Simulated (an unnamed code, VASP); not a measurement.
Two plane-wave programs on SiO2

```
Si O
1.0
    -1.55976    1.55976    3.82628
     1.55976   -1.55976    3.82628
     1.55976    1.55976   -3.82628
Si O
1 2
Direct
  0.00000 0.00000 0.00000
  0.66500 0.66500 0.00000
  0.33500 0.33500 0.00000
```

Alike in both runs: task relaxation of cell and atoms; functional PBE; k mesh 8 × 8 × 8; occupations gaussian, width 0.1 eV; collinear spin.

|  | VASP | unnamed code |
| --- | --- | --- |
| version | VASP 6.6.1 | unnamed code |
| potentials or method | VASP PAW PBE potentials, release 64 (Si, O), cutoff 600 eV | scalar-relativistic, plane waves, PAW |
| valence electrons in the cell | 16 | 16 |

```tsv
	VASP	unnamed code	unnamed code less VASP
gap on the k mesh at the Fermi level, each at its own relaxed structure (eV)	0.10	0.13	+0.023
net moment per atom (μB)	0.00	0.00	0.000
relaxed volume (Å³/atom)	9.39	10.70	+1.312
relaxed cell length with the largest relative difference (Å)	5.126	5.781	+0.6554
```

One of these differences is far larger than is usual between the two programs; its cause wasn't traced. The unnamed code's warnings: seeded moment not kept.

Noted on VASP's run: the volume moved by over 15 %.

Cost of the runs:

- unnamed code: 132 s of wall time on 1 thread of an Arm Neoverse V1, started by `dft run input.yaml --threads 1 --pin off --max-ram 2560MiB --backend cpu --events-out ev --progress --plain --runs-dir out`.

Each time is that of a single run on a shared host, so it is rough. The unnamed code's time covers its whole relaxation, of 29 steps. The unnamed code was a development build. These times show the scale of the cost.
